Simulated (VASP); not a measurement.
Write the native input for VASP 6.6.1 that does the following.

```
Task                   : single point
Functional             : PBE
Potentials or basis    : VASP PAW PBE potentials, release 64 (Li_sv, O)
Cutoff                 : 750 eV
k mesh                 : 8 × 8 × 8
Occupations            : gaussian, width 0.02 eV
Spin                   : no spin polarisation
Dipole correction      : no
Further INCAR settings : ALGO = Normal; EDIFF = 1e-06; NBANDS = 13
```

The structure of Li2O lies in POSCAR:

```
Li2O
1.0
    0.0000000000      2.3828728150      2.3828728150
    2.3828728150      0.0000000000      2.3828728150
    2.3828728150      2.3828728150      0.0000000000
Li O
2 1
Direct
    0.2500000000      0.2500000000      0.2500000000
    0.7500000000      0.7500000000      0.7500000000
    0.0000000000      0.0000000000      0.0000000000
```

This cell differs from its parent crystal: strained.

One way to write it, as run:

INCAR

```
SYSTEM = Li2O
PREC = Accurate
ENCUT = 750
EDIFF = 1E-6
ISMEAR = 0
SIGMA = 0.02
LREAL = .FALSE.
LASPH = .TRUE.
NELM = 120
ALGO = Normal
ISIF = 2
LWAVE = .FALSE.
LCHARG = .TRUE.
GGA = PE
LELF = .TRUE.
LVHAR = .TRUE.
NBANDS = 13
GGA_COMPAT = .FALSE.
```

KPOINTS

```
Automatic mesh
0
G
  8 8 8
  0 0 0
```

Potentials or basis: VASP PAW PBE potentials, release 64 (Li_sv, O).

Command:

```sh
$ cat potpaw_PBE.64/Li_sv/POTCAR potpaw_PBE.64/O/POTCAR > POTCAR
$ mpirun -np 1 vasp_std > vasp.out
```

Results of the run:

* Pressure: -6.3 GPa
* Band gap on the k mesh: 4.61 eV, direct

Caveat: the cell differs from its parent crystal (strained).

It took 17 s on 1 thread of Intel(R) Xeon(R) Platinum 8259CL CPU @ 2.50GHz (Skylake/Cascade Lake), with other jobs on the host, peak memory 0.16 GiB.
